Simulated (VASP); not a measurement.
# AlGaN2 (P-4m2) in VASP: notebook

AlGaN2 is run at these levels: LDA; tasks: single point.

Everything below comes from runs of VASP 6.6.1. Logs are shortened: lines on timing, memory, paths and dates and some standing lists are left out, and cuts for length are marked.

## 1. The cell of the first run

Symmetry: P-4m2, No. 115, tetragonal system. The conventional cell has a = 3.047 Å, b = 3.047 Å, c = 4.424 Å, α = 90.00°, β = 90.00°, γ = 90.00°. Within 2.5 Å of Al (site symmetry -4m2) lie 4 N at 1.85 Å. Ga (site symmetry -4m2) has 4 N at 1.91 Å within 2.5 Å. Within 2.5 Å of N (site symmetry 2mm) lie 2 Al at 1.85 Å and 2 Ga at 1.91 Å.

## 2. Single point, LDA (strain -0.030 along x and y, +0.000 along z)

INCAR

```
PREC = Accurate
ENCUT = 600
EDIFF = 1E-6
ISMEAR = 0
SIGMA = 0.05
LREAL = False
LASPH = True
NELM = 120
ALGO = Normal
ISIF = 2
LWAVE = False
LCHARG = True
GGA = CA
LELF = True
LVHAR = True
NBANDS = 21
GGA_COMPAT = False
```

KPOINTS

```
regular mesh
0
Gamma
  8 8 6
```

POSCAR

```
AlGaN2
1.0
    3.0466507372      0.0000000000      0.0000000000
    0.0000000000      3.0466507372      0.0000000000
    0.0000000000      0.0000000000      4.4238379400
Al Ga N
1 1 2
Direct
    0.5000000000      0.5000000000      0.5000000000
    0.0000000000      0.0000000000      0.0000000000
    0.5000000000      0.0000000000      0.7382648100
    0.0000000000      0.5000000000      0.2617351900
```

Potentials or basis: VASP PAW LDA potentials, release 64 (Al, Ga_d, N).

Command:

```
cat potpaw_LDA.64/Al/POTCAR potpaw_LDA.64/Ga_d/POTCAR potpaw_LDA.64/N/POTCAR > POTCAR
mpirun -np 1 vasp_std > vasp.out
```

OUTCAR:

```text
PREC = Accurate
   ENCUT = 600
   EDIFF = 1E-6
   ISMEAR = 0
   LREAL = False
   LASPH = True
   NELM = 120
   ISIF = 2
   GGA = CA

 ion  position               nearest neighbor table
   1  0.500  0.500  0.500-   3 1.85   4 1.85   3 1.85   4 1.85   2 3.09   2 3.09   2 3.09   2 3.09
                             2 3.09   2 3.09   2 3.09   2 3.09
   2  0.000  0.000  0.000-   3 1.91   4 1.91   4 1.91   3 1.91   1 3.09   1 3.09   1 3.09   1 3.09
                             1 3.09   1 3.09   1 3.09   1 3.09
   3  0.500  0.000  0.738-   1 1.85   1 1.85   2 1.91   2 1.91
   4  0.000  0.500  0.262-   1 1.85   1 1.85   2 1.91   2 1.91

  LATTYP: Found a simple tetragonal cell.
 ALAT       =     3.0466507372
 C/A-ratio  =     1.4520331740

  Lattice vectors:

 A1 = (   3.0466507372,   0.0000000000,   0.0000000000)
 A2 = (   0.0000000000,   3.0466507372,   0.0000000000)
 A3 = (   0.0000000000,   0.0000000000,   4.4238379400)

Analysis of symmetry for initial positions (statically):
=====================================================================
 Subroutine PRICEL returns:
 Original cell was already a primitive cell.

 Routine SETGRP: Setting up the symmetry group for a
 simple tetragonal supercell.

 Subroutine GETGRP returns: Found  8 space group operations
 (whereof  8 operations were pure point group operations)
 out of a pool of 16 trial point group operations.

The static configuration has the point symmetry D_2d.

Analysis of symmetry for dynamics (positions and initial velocities):
=====================================================================
 Subroutine PRICEL returns:
 Original cell was already a primitive cell.

 Routine SETGRP: Setting up the symmetry group for a
 simple tetragonal supercell.

 Subroutine GETGRP returns: Found  8 space group operations
 (whereof  8 operations were pure point group operations)
 out of a pool of 16 trial point group operations.

The dynamic configuration has the point symmetry D_2d.

 Subroutine INISYM returns: Found  8 space group operations
 (whereof  8 operations are pure point group operations),
 and found     1 'primitive' translations

----------------------------------------------------------------------------------------

                                     Primitive cell

  volume of cell :      41.0624

  direct lattice vectors                    reciprocal lattice vectors
     3.046650737  0.000000000  0.000000000     0.328229287  0.000000000  0.000000000
     0.000000000  3.046650737  0.000000000     0.000000000  0.328229287  0.000000000
     0.000000000  0.000000000  4.423837940     0.000000000  0.000000000  0.226048064

  length of vectors
     3.046650737  3.046650737  4.423837940     0.328229287  0.328229287  0.226048064

  position of ions in fractional coordinates (direct lattice)
     0.500000000  0.500000000  0.500000000
     0.000000000  0.000000000  0.000000000
     0.500000000  0.000000000  0.738264810
     0.000000000  0.500000000  0.261735190

  ion indices of the primitive-cell ions
   primitive index   ion index
                 1           1
                 2           2
                 3           3
                 4           4

----------------------------------------------------------------------------------------

 KPOINTS: regular mesh

Automatic generation of k-mesh.
 Grid dimensions read from file:
 generate k-points for:    8    8    6

 Generating k-lattice:

  Cartesian coordinates                     Fractional coordinates (reciprocal lattice)
     0.041028661  0.000000000  0.000000000     0.125000000  0.000000000  0.000000000
     0.000000000  0.041028661  0.000000000     0.000000000  0.125000000  0.000000000
     0.000000000  0.000000000  0.037674677     0.000000000  0.000000000  0.166666667

  Length of vectors
     0.041028661  0.041028661  0.037674677

  Shift w.r.t. Gamma in fractional coordinates (k-lattice)
     0.000000000  0.000000000  0.000000000

 Subroutine IBZKPT returns following result:
 ===========================================

 Found     60 irreducible k-points:

 Following reciprocal coordinates:
            Coordinates               Weight
  0.000000  0.000000  0.000000      1.000000
  0.125000  0.000000  0.000000      4.000000
  0.250000  0.000000  0.000000      4.000000
  0.375000  0.000000  0.000000      4.000000
  0.500000  0.000000  0.000000      2.000000
  0.125000  0.125000  0.000000      4.000000
[... 16 lines left out ...]
  0.375000  0.125000  0.166667     16.000000
  0.500000  0.125000  0.166667      8.000000
 [... further k-points ...]
   k-points           NKPTS =     60   k-points in BZ     NKDIM =     60   number of bands    NBANDS=     21
   number of dos      NEDOS =    301   number of ions     NIONS =      4
   total plane-waves  NPLWV =  20736
   dimension x,y,z NGX =    24 NGY =   24 NGZ =   36
   dimension x,y,z NGXF=    48 NGYF=   48 NGZF=   72
   ions per type =               1   1   2
[... 89 lines left out ...]
     21      21.1147      0.00000

 k-point     3 :       0.2500    0.0000    0.0000
  band No.  band energies     occupation
      1      -9.2288      2.00000
      2      -8.2010      2.00000
      3      -7.0855      2.00000
      4      -7.0514      2.00000
      5      -6.8940      2.00000
      6      -6.8802      2.00000
[... 13 lines left out ...]
     20      18.1756      0.00000
     21      20.0420      0.00000

 k-point     4 :       0.3750    0.0000    0.0000
  band No.  band energies     occupation
      1      -8.7453      2.00000
      2      -8.2455      2.00000
      3      -7.0431      2.00000
      4      -7.0358      2.00000
      5      -6.9137      2.00000
      6      -6.6575      2.00000
[... 13 lines left out ...]
     20      18.3898      0.00000
     21      19.0654      0.00000

 k-point     5 :       0.5000    0.0000    0.0000
  band No.  band energies     occupation
      1      -8.4732      2.00000
      2      -8.3234      2.00000
      3      -7.0395      2.00000
      4      -7.0076      2.00000
      5      -6.9275      2.00000
      6      -6.2784      2.00000
[... 13 lines left out ...]
     20      18.5153      0.00000
     21      18.5304      0.00000

 k-point     6 :       0.1250    0.1250    0.0000
  band No.  band energies     occupation
      1      -9.4861      2.00000
      2      -8.1872      2.00000
      3      -7.0862      2.00000
      4      -7.0654      2.00000
      5      -6.9614      2.00000
      6      -6.8598      2.00000
[... 13 lines left out ...]
     20      18.4952      0.00000
     21      19.8451      0.00000

 k-point     7 :       0.2500    0.1250    0.0000
  band No.  band energies     occupation
      1      -9.1017      2.00000
      2      -8.1867      2.00000
      3      -7.0839      2.00000
      4      -7.0400      2.00000
      5      -6.9137      2.00000
      6      -6.8485      2.00000
[... 13 lines left out ...]
     20      18.4312      0.00000
     21      19.0735      0.00000
[... 291 lines left out ...]
      1      -8.4864      2.00000
      2      -8.3010      2.00000
      3      -7.0409      2.00000
      4      -6.9914      2.00000
      5      -6.9273      2.00000
      6      -6.2712      2.00000
[... 13 lines left out ...]
     20      17.8540      0.00000
     21      18.2525      0.00000

 k-point    21 :       0.1250    0.1250    0.1667
  band No.  band energies     occupation
      1      -9.3744      2.00000
      2      -8.2178      2.00000
      3      -7.0935      2.00000
      4      -7.0525      2.00000
      5      -6.9612      2.00000
      6      -6.8596      2.00000
[... 13 lines left out ...]
     20      18.3476      0.00000
     21      19.9719      0.00000

 k-point    22 :       0.2500    0.1250    0.1667
  band No.  band energies     occupation
      1      -9.0186      2.00000
      2      -8.2057      2.00000
      3      -7.0851      2.00000
      4      -7.0216      2.00000
      5      -6.9127      2.00000
      6      -6.8422      2.00000
[... 13 lines left out ...]
     20      18.3872      0.00000
     21      19.1958      0.00000

 k-point    23 :       0.3750    0.1250    0.1667
  band No.  band energies     occupation
      1      -8.6237      2.00000
      2      -8.2219      2.00000
      3      -7.0605      2.00000
      4      -6.9797      2.00000
      5      -6.9402      2.00000
      6      -6.5629      2.00000
[... 13 lines left out ...]
     20      18.4608      0.00000
     21      18.9281      0.00000

 k-point    24 :       0.5000    0.1250    0.1667
  band No.  band energies     occupation
      1      -8.4353      2.00000
      2      -8.2556      2.00000
      3      -7.0516      2.00000
      4      -6.9591      2.00000
      5      -6.9562      2.00000
      6      -6.1810      2.00000
[... 13 lines left out ...]
     20      18.5772      0.00000
     21      18.7191      0.00000

 [... further k-points ...]

------------------------ aborting loop because EDIFF is reached ----------------------------------------

  FORCE on cell =-STRESS in cart. coord.  units (eV):
  Direction    XX          YY          ZZ          XY          YZ          ZX
  --------------------------------------------------------------------------------------
  -------------------------------------------------------------------------------------
  Total        2.6435019      2.6435019      1.4724135      0.0000000      0.0000000      0.0000000
  in kB      103.1444031    103.1444031     57.4507672      0.0000000      0.0000000      0.0000000
  external PRESSURE =      87.9131911 kB  Pullay stress =       0.0000000 kB

 VOLUME and BASIS-vectors are now :
 -----------------------------------------------------------------------------
  energy-cutoff  :      600.00
  volume of cell :       41.06
      direct lattice vectors                 reciprocal lattice vectors
     3.046650737  0.000000000  0.000000000     0.328229287  0.000000000  0.000000000
     0.000000000  3.046650737  0.000000000     0.000000000  0.328229287  0.000000000
     0.000000000  0.000000000  4.423837940     0.000000000  0.000000000  0.226048064

 POSITION                                       TOTAL-FORCE (eV/Angst)
 -----------------------------------------------------------------------------------
      1.52333      1.52333      2.21192         0.000000      0.000000      0.000000
      0.00000      0.00000      0.00000         0.000000     -0.000000      0.000000
      1.52333      0.00000      3.26596         0.000000     -0.000000      0.239773
      0.00000      1.52333      1.15787        -0.000000     -0.000000     -0.239773
 -----------------------------------------------------------------------------------
    total drift:                                0.000000      0.000000      0.000000

  FREE ENERGIE OF THE ION-ELECTRON SYSTEM (eV)
  ---------------------------------------------------
  free  energy   TOTEN  =       -30.2574662737 eV

  energy  without entropy=      -30.2574662737  energy(sigma->0) =      -30.25746627
```

Run time: 32 s. Hardware: 1 thread of Intel Xeon 8481C, shared host; peak memory 0.18 GiB.

What came out:

```yaml
Free_energy: -30.2575 eV
Pressure: 8.8 GPa
Largest_force: 0.240 eV/Å
Band_gap_on_the_k_mesh: 3.14 eV (least direct gap 3.27 eV)
```

Forces on the atoms (eV/Å):
```
Al   0.000  0.000  0.000
Ga   0.000  0.000  0.000
N    0.000  0.000  0.240
N    0.000  0.000 -0.240
```

Caveat: the cell differs from its parent crystal (strain -0.030 along x and y, +0.000 along z); the cell stands under pressure. A k mesh can miss the band edges.

## 3. Single point, LDA (strain +0.030 along x and y, +0.015 along z)

INCAR

```
  PREC = Accurate
  ENCUT = 600
  EDIFF = 1E-6
  ISMEAR = 0
  SIGMA = 0.05
  LREAL = F
  LASPH = T
  NELM = 120
  ALGO = Normal
  ISIF = 2
  LWAVE = F
  LCHARG = T
  LELF = T
  LVHAR = T
  NBANDS = 21
  GGA_COMPAT = F
```

KPOINTS is that of step 2.

POSCAR

```
AlGaN2
1.0
    3.2351033602      0.0000000000      0.0000000000
    0.0000000000      3.2351033602      0.0000000000
    0.0000000000      0.0000000000      4.4901955091
Al Ga N
1 1 2
Direct
    0.5000000000      0.5000000000      0.5000000000
    0.0000000000      0.0000000000      0.0000000000
    0.5000000000      0.0000000000      0.7382648100
    0.0000000000      0.5000000000      0.2617351900
```

Potentials or basis: VASP PAW LDA potentials, release 64 (Al, Ga_d, N).

Command:

```
cat potpaw_LDA.64/Al/POTCAR potpaw_LDA.64/Ga_d/POTCAR potpaw_LDA.64/N/POTCAR > POTCAR
mpirun -np 1 vasp_std > vasp.out
```

Run time: 81 s. Hardware: 1 thread of Intel Xeon 8481C, shared host; peak memory 0.2 GiB.

The run converged. Its results:

```yaml
Free_energy: -30.0822 eV
Pressure: -16.2 GPa
Largest_force: 0.123 eV/Å
Band_gap_on_the_k_mesh: 2.35 eV
```

Forces on the atoms (eV/Å):
```
Al   0.000  0.000  0.000
Ga   0.000  0.000  0.000
N    0.000  0.000  0.123
N    0.000  0.000 -0.123
```

Stress tensor (GPa, compression positive):
```
-16.89   0.00   0.00
  0.00 -16.89   0.00
  0.00   0.00 -14.94
```

Levels at points of the mesh, in eV from the valence-band top:
```csv
k point,band 10,band 11,band 12,band 13,band 14,band 15,band 16,band 17
"(0.00, 0.00, 0.00)",-2.22,-0.14,0.00,0.00,2.35,3.41,6.89,10.53
"(0.50, 0.00, 0.00)",-2.68,-2.66,-0.97,-0.68,6.35,6.79,7.57,7.64
"(0.50, 0.50, 0.00)",-2.06,-2.06,-2.05,-2.05,3.25,3.25,5.82,8.31
"(0.00, 0.00, 0.50)",-1.46,-1.46,-0.98,-0.98,4.90,5.03,7.19,8.46
"(0.50, 0.00, 0.50)",-0.94,-0.74,-0.56,-0.50,4.54,5.94,8.68,8.91
"(0.50, 0.50, 0.50)",-3.66,-3.03,-2.98,-2.98,6.04,6.04,7.92,10.33
```

Caveat: the cell differs from its parent crystal (strain +0.030 along x and y, +0.015 along z); the cell stands under tension.

## 4. Single point, LDA (strain +0.030 along x and y, -0.015 along z)

INCAR

```
SYSTEM = AlGaN2
PREC = Accurate ; ENCUT = 600
EDIFF = 1E-6 ; ISMEAR = 0
SIGMA = 0.05 ; LREAL = .False.
LASPH = .True. ; NELM = 120
ALGO = Normal ; ISIF = 2
LWAVE = .False. ; LCHARG = .False.
GGA = CA ; NBANDS = 21
GGA_COMPAT = .False.
```

KPOINTS

```
regular mesh
0
Gamma
  8 8 6
  0 0 0
```

Changes to POSCAR since step 3:

```diff
@@ -4,3 +4,3 @@
     0.0000000000      3.2351033602      0.0000000000
-    0.0000000000      0.0000000000      4.4901955091
+    0.0000000000      0.0000000000      4.3574803709
 Al Ga N
```

Command:

```
cat potpaw_LDA.64/Al/POTCAR potpaw_LDA.64/Ga_d/POTCAR potpaw_LDA.64/N/POTCAR > POTCAR
mpirun -np 1 vasp_std > vasp.out
```

It took 1.7 min on 1 thread of Intel Xeon 8481C, shared host; peak memory 0.2 GiB.

Results (log left out):

```yaml
Free_energy: -30.1822 eV
Pressure: -12.0 GPa
Largest_force: 0.081 eV/Å
Band_gap_on_the_k_mesh: 2.59 eV
```

Forces on the atoms (eV/Å):
```
Al   0.000  0.000  0.000
Ga   0.000  0.000  0.000
N    0.000  0.000  0.081
N    0.000  0.000 -0.081
```

Stress tensor (GPa, compression positive):
```
-13.85   0.00   0.00
  0.00 -13.85   0.00
  0.00   0.00  -8.41
```

Levels at points of the mesh, in eV from the valence-band top:
```
           k point  band 11  band 12  band 13  band 14  band 15  band 16
(0.00, 0.00, 0.00)    -0.04     0.00     0.00     2.59     3.38     6.78
(0.50, 0.00, 0.00)    -2.55    -1.06    -0.80     6.58     6.88     7.53
(0.50, 0.50, 0.00)    -2.00    -2.00    -2.00     3.36     3.36     6.22
(0.00, 0.00, 0.50)    -1.57    -1.07    -1.07     5.11     5.30     7.35
(0.50, 0.00, 0.50)    -0.66    -0.65    -0.35     4.78     6.13     8.87
(0.50, 0.50, 0.50)    -3.10    -3.06    -3.06     6.33     6.33     8.32
```

Caveat: the cell differs from its parent crystal (strain +0.030 along x and y, -0.015 along z); the stress differs along the axes, from -14 to -8 GPa.

## 5. Single point, LDA (strain +0.015 along x and y, +0.015 along z)

INCAR

```
PREC     = Accurate       # precision mode
ENCUT    = 600            # plane-wave cutoff, eV
EDIFF    = 1E-6           # SCF threshold, eV
ISMEAR   = 0              # smearing method
SIGMA    = 0.05           # smearing width, eV
LREAL    = F              # projectors in reciprocal space
LASPH    = T              # aspherical terms in the spheres
NELM     = 120            # most SCF steps
ALGO     = Normal         # electronic algorithm
ISIF     = 2              # what is computed and relaxed
LWAVE    = F              # write WAVECAR
LCHARG   = F              # write CHGCAR
GGA      = CA             # functional
NBANDS   = 21             # bands
GGA_COMPAT= F
```

KPOINTS

```
regular mesh
0
Gamma
  8 8 6
```

POSCAR

```
AlGaN2
1.0
    3.1879902044      0.0000000000      0.0000000000
    0.0000000000      3.1879902044      0.0000000000
    0.0000000000      0.0000000000      4.4901955091
Al Ga N
1 1 2
Direct
    0.5000000000      0.5000000000      0.5000000000
    0.0000000000      0.0000000000      0.0000000000
    0.5000000000      0.0000000000      0.7382648100
    0.0000000000      0.5000000000      0.2617351900
```

Command:

```
cat potpaw_LDA.64/Al/POTCAR potpaw_LDA.64/Ga_d/POTCAR potpaw_LDA.64/N/POTCAR > POTCAR
mpirun -np 1 vasp_std > vasp.out
```

It took 41 s on 1 thread of Intel Xeon 8481C, shared host; peak memory 0.2 GiB.

It converged, with:

* Free energy: -30.2034 eV
* Pressure: -11.9 GPa
* Largest force: 0.157 eV/Å
* Band gap on the k mesh: 2.54 eV

Forces in eV/Å, atoms in the order of the input:
```
Al   0.000  0.000  0.000
Ga   0.000  0.000  0.000
N    0.000  0.000  0.157
N    0.000  0.000 -0.157
```

Levels at points of the mesh, in eV from the valence-band top:
```csv
k point,band 9,band 10,band 11,band 12,band 13,band 14,band 15,band 16,band 17,band 18
"(0.00, 0.00, 0.00)",-2.24,-2.24,-0.21,0.00,0.00,2.54,3.46,7.19,10.72,10.72
"(0.50, 0.00, 0.00)",-4.34,-2.84,-2.81,-0.96,-0.66,6.61,6.90,7.76,7.93,9.77
"(0.50, 0.50, 0.00)",-4.87,-2.18,-2.18,-2.17,-2.17,3.22,3.22,5.89,8.38,11.99
"(0.00, 0.00, 0.50)",-2.52,-1.48,-1.48,-0.98,-0.98,4.99,5.12,7.42,8.76,10.96
"(0.50, 0.00, 0.50)",-6.00,-0.93,-0.83,-0.60,-0.54,4.75,6.14,8.83,9.07,9.84
"(0.50, 0.50, 0.50)",-4.31,-3.80,-3.13,-3.09,-3.09,6.01,6.01,8.18,10.50,10.57
```

Caveat: the cell differs from its parent crystal (strain +0.015 along x and y, +0.015 along z); the cell stands under tension.

## 6. The runs side by side

| cell | gap on the mesh (eV) | pressure (GPa) | largest force (eV/Å) |
| --- | --- | --- | --- |
| a = 3.047, b = 3.047, c = 4.424 Å, 4 atoms | 3.14 | 8.8 | 0.24 |
| a = 3.235, b = 3.235, c = 4.490 Å, 4 atoms | 2.35 | -16.2 | 0.12 |
| a = 3.235, b = 3.235, c = 4.357 Å, 4 atoms | 2.59 | -12.0 | 0.08 |
| a = 3.188, b = 3.188, c = 4.490 Å, 4 atoms | 2.54 | -11.9 | 0.16 |

Alike in all rows: task single point; level LDA; potentials or basis VASP PAW LDA potentials, release 64 (Al, Ga_d, N); no spin polarisation; k mesh 8 × 8 × 6; cutoff (eV) 600; smearing gaussian 0.05 eV.

Caveats: the cell stands under tension (at least some runs); the cell stands under pressure (at least some runs); the stress differs along the axes, from -14 to -8 GPa (at least some runs).

Absolute energies hang on the potentials; compare differences alone.
